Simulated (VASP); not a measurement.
# As3Pt (Pm-3n) in VASP: further runs

As3Pt is run at these levels: PBE; tasks: single point.

All numbers are computed with VASP 6.6.1; they aren't measurements. Logs are shortened: lines on timing, memory, paths and dates and some standing lists are left out, and cuts for length are marked.

## (1) The cell of the first run

It takes space group Pm-3n (No. 223, cubic). Conventional cell: a = 5.276 Å, b = 5.276 Å, c = 5.276 Å, α = 90.00°, β = 90.00°, γ = 90.00°. Within 3.5 Å of As (site symmetry -4m2) lie 10 As at 2.64 to 3.23 Å and 4 Pt at 2.95 Å. Within 3.9 Å of Pt (site symmetry m-3) lie 12 As at 2.95 Å.

## (2) Single point, PBE

INCAR

```
SYSTEM = As3Pt
PREC     = Accurate       ! precision mode
ENCUT    = 500            ! plane-wave cutoff, eV
EDIFF    = 1E-6           ! SCF threshold, eV
ISMEAR   = 0              ! smearing method
SIGMA    = 0.1            ! smearing width, eV
LREAL    = .FALSE.        ! projectors in reciprocal space
LASPH    = .TRUE.         ! aspherical terms in the spheres
NELM     = 120            ! most SCF steps
ALGO     = Normal         ! electronic algorithm
ISIF     = 2              ! what is computed and relaxed
LWAVE    = .FALSE.        ! write WAVECAR
LCHARG   = .FALSE.        ! write CHGCAR
GGA      = PE             ! functional
NBANDS   = 35             ! bands
GGA_COMPAT= .FALSE.
```

KPOINTS

```
Automatic mesh
0
G
  8 8 8
  0 0 0
```

POSCAR

```
As3Pt
1.0
    5.2756043913      0.0000000000      0.0000000000
    0.0000000000      5.2756043913      0.0000000000
    0.0000000000      0.0000000000      5.2756043913
As Pt
6 2
Direct
    0.0000000000      0.5000000000      0.2500000000
    0.0000000000      0.5000000000      0.7500000000
    0.2500000000      0.0000000000      0.5000000000
    0.7500000000      0.0000000000      0.5000000000
    0.5000000000      0.7500000000      0.0000000000
    0.5000000000      0.2500000000      0.0000000000
    0.0000000000      0.0000000000      0.0000000000
    0.5000000000      0.5000000000      0.5000000000
```

Potentials or basis: VASP PAW PBE potentials, release 64 (As, Pt).

Command:

```console
$ cat potpaw_PBE.64/As/POTCAR potpaw_PBE.64/Pt/POTCAR > POTCAR
$ mpirun -np 1 vasp_std > vasp.out
```

OUTCAR:

```text
SYSTEM = As3Pt
   PREC = Accurate
   ENCUT = 500
   EDIFF = 1E-6
   ISMEAR = 0
   LREAL = .FALSE.
   LASPH = .TRUE.
   NELM = 120
   ISIF = 2
   GGA = PE

 ion  position               nearest neighbor table
   1  0.000  0.500  0.250-   2 2.64   2 2.64   8 2.95   7 2.95   7 2.95   8 2.95
   2  0.000  0.500  0.750-   1 2.64   1 2.64   8 2.95   7 2.95   7 2.95   8 2.95
   3  0.250  0.000  0.500-   4 2.64   4 2.64   8 2.95   7 2.95   8 2.95   7 2.95
   4  0.750  0.000  0.500-   3 2.64   3 2.64   8 2.95   7 2.95   8 2.95   7 2.95
   5  0.500  0.750  0.000-   6 2.64   6 2.64   8 2.95   8 2.95   7 2.95   7 2.95
   6  0.500  0.250  0.000-   5 2.64   5 2.64   8 2.95   8 2.95   7 2.95   7 2.95
   7  0.000  0.000  0.000-   1 2.95   2 2.95   3 2.95   4 2.95   5 2.95   6 2.95   3 2.95   4 2.95
                             1 2.95   2 2.95   5 2.95   6 2.95
   8  0.500  0.500  0.500-   1 2.95   2 2.95   3 2.95   4 2.95   5 2.95   6 2.95   5 2.95   6 2.95
                             3 2.95   4 2.95   1 2.95   2 2.95

  LATTYP: Found a simple cubic cell.
 ALAT       =     5.2756043913

  Lattice vectors:

 A1 = (   5.2756043913,   0.0000000000,   0.0000000000)
 A2 = (   0.0000000000,   5.2756043913,   0.0000000000)
 A3 = (   0.0000000000,   0.0000000000,   5.2756043913)

Analysis of symmetry for initial positions (statically):
=====================================================================
 Subroutine PRICEL returns:
 Original cell was already a primitive cell.

 Routine SETGRP: Setting up the symmetry group for a
 simple cubic supercell.

 Subroutine GETGRP returns: Found 48 space group operations
 (whereof 24 operations were pure point group operations)
 out of a pool of 48 trial point group operations.

The static configuration has the point symmetry T_h .
 The point group associated with its full space group is O_h .

Analysis of symmetry for dynamics (positions and initial velocities):
=====================================================================
 Subroutine PRICEL returns:
 Original cell was already a primitive cell.

 Routine SETGRP: Setting up the symmetry group for a
 simple cubic supercell.

 Subroutine GETGRP returns: Found 48 space group operations
 (whereof 24 operations were pure point group operations)
 out of a pool of 48 trial point group operations.

The dynamic configuration has the point symmetry T_h .
 The point group associated with its full space group is O_h .

 Subroutine INISYM returns: Found 48 space group operations
 (whereof 24 operations are pure point group operations),
 and found     1 'primitive' translations

----------------------------------------------------------------------------------------

                                     Primitive cell

  volume of cell :     146.8306

  direct lattice vectors                    reciprocal lattice vectors
     5.275604391  0.000000000  0.000000000     0.189551742  0.000000000  0.000000000
     0.000000000  5.275604391  0.000000000     0.000000000  0.189551742  0.000000000
     0.000000000  0.000000000  5.275604391     0.000000000  0.000000000  0.189551742

  length of vectors
     5.275604391  5.275604391  5.275604391     0.189551742  0.189551742  0.189551742

  position of ions in fractional coordinates (direct lattice)
     0.000000000  0.500000000  0.250000000
     0.000000000  0.500000000  0.750000000
     0.250000000  0.000000000  0.500000000
     0.750000000  0.000000000  0.500000000
     0.500000000  0.750000000  0.000000000
     0.500000000  0.250000000  0.000000000
     0.000000000  0.000000000  0.000000000
     0.500000000  0.500000000  0.500000000

  ion indices of the primitive-cell ions
   primitive index   ion index
                 1           1
                 2           2
                 3           3
                 4           4
                 5           5
                 6           6
                 7           7
                 8           8

----------------------------------------------------------------------------------------

 KPOINTS: Automatic mesh

Automatic generation of k-mesh.
 Grid dimensions read from file:
 generate k-points for:    8    8    8

 Generating k-lattice:

  Cartesian coordinates                     Fractional coordinates (reciprocal lattice)
     0.023693968  0.000000000  0.000000000     0.125000000  0.000000000  0.000000000
     0.000000000  0.023693968  0.000000000     0.000000000  0.125000000  0.000000000
     0.000000000  0.000000000  0.023693968     0.000000000  0.000000000  0.125000000

  Length of vectors
     0.023693968  0.023693968  0.023693968

  Shift w.r.t. Gamma in fractional coordinates (k-lattice)
     0.000000000  0.000000000  0.000000000

 Subroutine IBZKPT returns following result:
 ===========================================

 Found     35 irreducible k-points:

 Following reciprocal coordinates:
            Coordinates               Weight
  0.000000  0.000000  0.000000      1.000000
  0.125000  0.000000  0.000000      6.000000
  0.250000  0.000000  0.000000      6.000000
  0.375000  0.000000  0.000000      6.000000
  0.500000  0.000000  0.000000      3.000000
  0.125000  0.125000  0.000000     12.000000
[... 16 lines left out ...]
  0.375000  0.375000  0.125000     24.000000
  0.500000  0.375000  0.125000     24.000000
 [... further k-points ...]
   k-points           NKPTS =     35   k-points in BZ     NKDIM =     35   number of bands    NBANDS=     35
   number of dos      NEDOS =    301   number of ions     NIONS =      8
   total plane-waves  NPLWV =  64000
   dimension x,y,z NGX =    40 NGY =   40 NGZ =   40
   dimension x,y,z NGXF=    80 NGYF=   80 NGZF=   80
   ions per type =               6   2
   NGX,Y,Z   is equivalent  to a cutoff of  12.60, 12.60, 12.60 a.u.
   NGXF,Y,Z  is equivalent  to a cutoff of  25.21, 25.21, 25.21 a.u.
 SYSTEM =  As3Pt
   PREC   = accura    normal or accurate (medium, high low for compatibility)
   ISTART =      0    job   : 0-new  1-cont  2-samecut
   ICHARG =      2    charge: 1-file 2-atom 10-const
   ISPIN  =      1    spin polarized calculation?
   LNONCOLLINEAR =      F non collinear calculations
   LSORBIT =      F    spin-orbit coupling
   LASPH  =      T    aspherical Exc in radial PAW
   ENCUT  =  500.0 eV  36.75 Ry    6.06 a.u.   9.62  9.62  9.62*2*pi/ulx,y,z
   NELM   =    120;   NELMIN=  2; NELMDL= -5     # of ELM steps
   EDIFF  = 0.1E-05   stopping-criterion for ELM
   LREAL  =      F    real-space projection
   EDIFFG = 0.1E-04   stopping-criterion for IOM
   NSW    =      0    number of steps for IOM
   IBRION =     -1    ionic relax: 0-MD 1-quasi-New 2-CG
   NFREE  =      0    steps in history (QN), initial steepest desc. (CG)
   ISIF   =      2    stress and relaxation
   ISYM   =      2    0-nonsym 1-usesym 2-fastsym
   POTIM  = 0.5000    time-step for ionic-motion
   TEBEG  =    0.0;   TEEND  =   0.0 temperature during run
   PSTRESS=    0.0 pullay stress
   NELECT =      50.0000    total number of electrons
   NUPDOWN=      -1.0000    fix difference up-down
   EMIN   =  10.00;   EMAX   =-10.00  energy-range for DOS
   EFERMI =   0.00;   METHOD = LEGACY
   ISMEAR =     0;   SIGMA  =   0.10  broadening in eV -4-tet -1-fermi 0-gaus
   EFERMI_NEDOS =   21; number of points for ismear=-14 and -15
   IALGO  =     38    algorithm
   IMIX   =      4    mixing-type and parameters
     AMIX     =   0.40;   BMIX     =  1.00
     AMIX_MAG =   1.60;   BMIX_MAG =  1.00
  volume/ion in A,a.u.               =      18.35       123.86
  Fermi-wavevector in a.u.,A,eV,Ry     =   1.143210  2.160353 17.781844  1.306929
  Thomas-Fermi vector in A             =   2.279906
   LORBIT       =      0    0 simple, 1 ext, 2 COOP (PROOUT), +10 PAW based schemes
   GGA     = PE    functional components
   LHFCALC =     F    Hartree Fock is set to
   AEXX    =    0.0000 exact exchange contribution
   IVDW    =     0    specifies the selected vdW correction
   LEPSILON=     F    determine dielectric tensor
   LRPA    =     F    only Hartree local field effects (RPA)
 non-spin polarized calculation
 Gauss-broadening in eV      SIGMA  =   0.10
  energy-cutoff  :      500.00
  volume of cell :      146.83
 maximum number of plane-waves:      3783
 NGX is ok and might be reduce to    40

 number of electron      50.0000001 magnetization

 Free energy of the ion-electron system (eV)
  ---------------------------------------------------
  ext. energy  EPLUGINS =         0.00000000
  ---------------------------------------------------
  free energy    TOTEN  =       -37.17146728 eV

  energy without entropy =      -37.13679011  energy(sigma->0) =      -37.15412870

 E-fermi :   7.5447     XC(G=0): -11.2671

 val. band max:        7.5431575244   @ k =   0.5000   0.0000   0.0000
 cond. band min:       7.5567809676   @ k =   0.5000   0.2500   0.1250
 fundamental gap:      0.0136234432
 Fermi energy:         7.5447281395

 k-point     1 :       0.0000    0.0000    0.0000
  band No.  band energies     occupation
      1      -7.3491      2.00000
      2      -4.4962      2.00000
      3      -4.4962      2.00000
      4      -1.8436      2.00000
      5      -1.8436      2.00000
      6      -1.8436      2.00000
[... 27 lines left out ...]
     34      12.5684      0.00000
     35      12.5684      0.00000

 k-point     2 :       0.1250    0.0000    0.0000
  band No.  band energies     occupation
      1      -7.2728      2.00000
      2      -4.6568      2.00000
      3      -4.4256      2.00000
      4      -2.0303      2.00000
      5      -1.8355      2.00000
      6      -1.8355      2.00000
[... 27 lines left out ...]
     34      12.6883      0.00000
     35      13.0771      0.00000
[... 796 lines left out ...]
     34      10.5169      0.00000
     35      11.2169      0.00000

 k-point    24 :       0.5000    0.3750    0.1250
  band No.  band energies     occupation
      1      -5.6164      2.00000
      2      -5.5069      2.00000
      3      -4.3392      2.00000
      4      -4.2356      2.00000
      5      -2.7151      2.00000
      6      -2.1676      2.00000
[... 27 lines left out ...]
     34      10.9638      0.00000
     35      11.1951      0.00000

 [... further k-points ...]

------------------------ aborting loop because EDIFF is reached ----------------------------------------

  FORCE on cell =-STRESS in cart. coord.  units (eV):
  Direction    XX          YY          ZZ          XY          YZ          ZX
  --------------------------------------------------------------------------------------
  -------------------------------------------------------------------------------------
  Total        0.0385968      0.0385968      0.0385968     -0.0000000      0.0000000     -0.0000000
  in kB        0.4211579      0.4211579      0.4211579     -0.0000000      0.0000000     -0.0000000
  external PRESSURE =       0.4211579 kB  Pullay stress =       0.0000000 kB

 VOLUME and BASIS-vectors are now :
 -----------------------------------------------------------------------------
  energy-cutoff  :      500.00
  volume of cell :      146.83
      direct lattice vectors                 reciprocal lattice vectors
     5.275604391  0.000000000  0.000000000     0.189551742  0.000000000  0.000000000
     0.000000000  5.275604391  0.000000000     0.000000000  0.189551742  0.000000000
     0.000000000  0.000000000  5.275604391     0.000000000  0.000000000  0.189551742

 POSITION                                       TOTAL-FORCE (eV/Angst)
 -----------------------------------------------------------------------------------
      0.00000      2.63780      1.31890         0.000000      0.000000     -0.000000
      0.00000      2.63780      3.95670        -0.000000      0.000000     -0.000000
      1.31890      0.00000      2.63780        -0.000000     -0.000000     -0.000000
      3.95670      0.00000      2.63780         0.000000      0.000000      0.000000
      2.63780      3.95670      0.00000        -0.000000     -0.000000     -0.000000
      2.63780      1.31890      0.00000         0.000000     -0.000000      0.000000
      0.00000      0.00000      0.00000         0.000000     -0.000000     -0.000000
      2.63780      2.63780      2.63780         0.000000     -0.000000     -0.000000
 -----------------------------------------------------------------------------------
    total drift:                               -0.000000      0.000000     -0.000000

  FREE ENERGIE OF THE ION-ELECTRON SYSTEM (eV)
  ---------------------------------------------------
  free  energy   TOTEN  =       -37.1714672832 eV

  energy  without entropy=      -37.1367901077  energy(sigma->0) =      -37.15412870
```

Run time: 3.9 min. Hardware: 1 thread of Intel Xeon (Emerald Rapids), shared host; peak memory 0.32 GiB.

Results:

| Item | Value |
| --- | --- |
| Free energy | -37.1715 eV |
| Pressure | 0.0 GPa |
| Band gap on the k mesh | zero (bands 25 and 26 overlap by 1.01 eV) |

Caveat: spin-orbit coupling is left out, which moves the levels of the heavy elements.

## (3) Single point, PBE

INCAR

```
PREC = Accurate
ENCUT = 500
EDIFF = 1E-6
ISMEAR = 0
SIGMA = 0.1
LREAL = F
LASPH = T
NELM = 120
ALGO = Normal
ISIF = 2
LWAVE = F
LCHARG = F
GGA = PE
NBANDS = 35
GGA_COMPAT = F
```

KPOINTS

```
Automatic mesh
0
Gamma
  4 4 4
```

POSCAR: that of step 2 with these lines changed.

```diff
@@ -2,5 +2,5 @@
 1.0
-    5.2756043913      0.0000000000      0.0000000000
-    0.0000000000      5.2756043913      0.0000000000
-    0.0000000000      0.0000000000      5.2756043913
+    5.2775712621      0.0000000000      0.0000000000
+    0.0000000000      5.2775712621      0.0000000000
+    0.0000000000      0.0000000000      5.2775712621
 As Pt
```

Potentials or basis: VASP PAW PBE potentials, release 64 (As, Pt).

Command:

```console
$ cat potpaw_PBE.64/As/POTCAR potpaw_PBE.64/Pt/POTCAR > POTCAR
$ mpirun -np 1 vasp_std > vasp.out
```

OUTCAR:

```text
PREC = Accurate
   ENCUT = 500
   EDIFF = 1E-6
   ISMEAR = 0
   LREAL = F
   LASPH = T
   NELM = 120
   ISIF = 2
   GGA = PE

 ion  position               nearest neighbor table
   1  0.000  0.500  0.250-   2 2.64   2 2.64   8 2.95   7 2.95   7 2.95   8 2.95
   2  0.000  0.500  0.750-   1 2.64   1 2.64   8 2.95   7 2.95   7 2.95   8 2.95
   3  0.250  0.000  0.500-   4 2.64   4 2.64   8 2.95   7 2.95   8 2.95   7 2.95
   4  0.750  0.000  0.500-   3 2.64   3 2.64   8 2.95   7 2.95   8 2.95   7 2.95
   5  0.500  0.750  0.000-   6 2.64   6 2.64   8 2.95   8 2.95   7 2.95   7 2.95
   6  0.500  0.250  0.000-   5 2.64   5 2.64   8 2.95   8 2.95   7 2.95   7 2.95
   7  0.000  0.000  0.000-   1 2.95   2 2.95   3 2.95   4 2.95   5 2.95   6 2.95   3 2.95   4 2.95
                             1 2.95   2 2.95   5 2.95   6 2.95
   8  0.500  0.500  0.500-   1 2.95   2 2.95   3 2.95   4 2.95   5 2.95   6 2.95   5 2.95   6 2.95
                             3 2.95   4 2.95   1 2.95   2 2.95

  LATTYP: Found a simple cubic cell.
 ALAT       =     5.2775712621

  Lattice vectors:

 A1 = (   5.2775712621,   0.0000000000,   0.0000000000)
 A2 = (   0.0000000000,   5.2775712621,   0.0000000000)
[... 182 lines left out ...]

 k-point     1 :       0.0000    0.0000    0.0000
  band No.  band energies     occupation
      1      -7.3347      2.00000
      2      -4.4816      2.00000
      3      -4.4816      2.00000
      4      -1.8358      2.00000
      5      -1.8358      2.00000
      6      -1.8358      2.00000
[... 369 lines left out ...]
     34       9.9125      0.00000
     35      12.1231      0.00000

------------------------ aborting loop because EDIFF is reached ----------------------------------------

  FORCE on cell =-STRESS in cart. coord.  units (eV):
  Direction    XX          YY          ZZ          XY          YZ          ZX
  --------------------------------------------------------------------------------------
  -------------------------------------------------------------------------------------
  Total       -0.0616658     -0.0616658     -0.0616658      0.0000000      0.0000000      0.0000000
  in kB       -0.6721294     -0.6721294     -0.6721294      0.0000000      0.0000000      0.0000000
  external PRESSURE =      -0.6721294 kB  Pullay stress =       0.0000000 kB

 VOLUME and BASIS-vectors are now :
 -----------------------------------------------------------------------------
  energy-cutoff  :      500.00
  volume of cell :      146.99
      direct lattice vectors                 reciprocal lattice vectors
     5.277571262  0.000000000  0.000000000     0.189481098  0.000000000  0.000000000
     0.000000000  5.277571262  0.000000000     0.000000000  0.189481098  0.000000000
     0.000000000  0.000000000  5.277571262     0.000000000  0.000000000  0.189481098

 POSITION                                       TOTAL-FORCE (eV/Angst)
 -----------------------------------------------------------------------------------
      0.00000      2.63879      1.31939         0.000000      0.000000     -0.000000
      0.00000      2.63879      3.95818         0.000000      0.000000     -0.000000
      1.31939      0.00000      2.63879        -0.000000      0.000000     -0.000000
      3.95818      0.00000      2.63879         0.000000     -0.000000      0.000000
      2.63879      3.95818      0.00000        -0.000000     -0.000000      0.000000
      2.63879      1.31939      0.00000         0.000000      0.000000      0.000000
      0.00000      0.00000      0.00000         0.000000     -0.000000     -0.000000
      2.63879      2.63879      2.63879         0.000000     -0.000000     -0.000000
 -----------------------------------------------------------------------------------
    total drift:                               -0.000000      0.000000     -0.000000

  FREE ENERGIE OF THE ION-ELECTRON SYSTEM (eV)
  ---------------------------------------------------
  free  energy   TOTEN  =       -36.9728665384 eV

  energy  without entropy=      -36.9503367895  energy(sigma->0) =      -36.96160166
```

OSZICAR:

```text
N       E                     dE             d eps       ncg     rms          rms(c)
DAV:   1     0.217569430658E+03    0.21757E+03   -0.20973E+04   700   0.122E+03
DAV:   2    -0.230998524330E+02   -0.24067E+03   -0.22734E+03   827   0.218E+02
DAV:   3    -0.374245873294E+02   -0.14325E+02   -0.13731E+02   831   0.482E+01
DAV:   4    -0.377065938770E+02   -0.28201E+00   -0.27738E+00   774   0.671E+00
DAV:   5    -0.377101485889E+02   -0.35547E-02   -0.35512E-02   820   0.745E-01    0.113E+01
DAV:   6    -0.374488137883E+02    0.26133E+00   -0.44130E+00   732   0.142E+01    0.946E+00
DAV:   7    -0.369974470483E+02    0.45137E+00   -0.10215E+00   737   0.779E+00    0.418E+00
DAV:   8    -0.369806746040E+02    0.16772E-01   -0.18740E-01   724   0.165E+00    0.102E+00
DAV:   9    -0.369729879069E+02    0.76867E-02   -0.15067E-02   747   0.857E-01    0.351E-01
DAV:  10    -0.369728811078E+02    0.10680E-03   -0.22903E-03   741   0.199E-01    0.334E-02
DAV:  11    -0.369728659547E+02    0.15153E-04   -0.10018E-04   814   0.651E-02    0.141E-02
DAV:  12    -0.369728665384E+02   -0.58366E-06   -0.96380E-06   750   0.175E-02
   1 F= -.36972867E+02 E0= -.36961602E+02  d E =-.225297E-01
```

stdout:

```text
POSCAR found type information on POSCAR AsPt
 POSCAR found :  2 types and       8 ions
 scaLAPACK will be used
 LDA part: xc-table for (Slater+PW92), standard interpolation
 POSCAR, INCAR and KPOINTS ok, starting setup
 FFT: planning ... GRIDC
 FFT: planning ... GRID_SOFT
 FFT: planning ... GRID
 WAVECAR not read
 entering main loop
```

It took 54 s on 1 thread of Intel Xeon 8481C, shared host; peak memory 0.25 GiB.

What came out:

- Free energy: -36.9729 eV
- Pressure: -0.1 GPa
- Band gap on the k mesh: zero (bands 25 and 26 overlap by 0.98 eV)

Caveat: spin-orbit coupling is left out, which moves the levels of the heavy elements.

The gap in the log of VASP goes by the Fermi energy; the results here count the filled bands.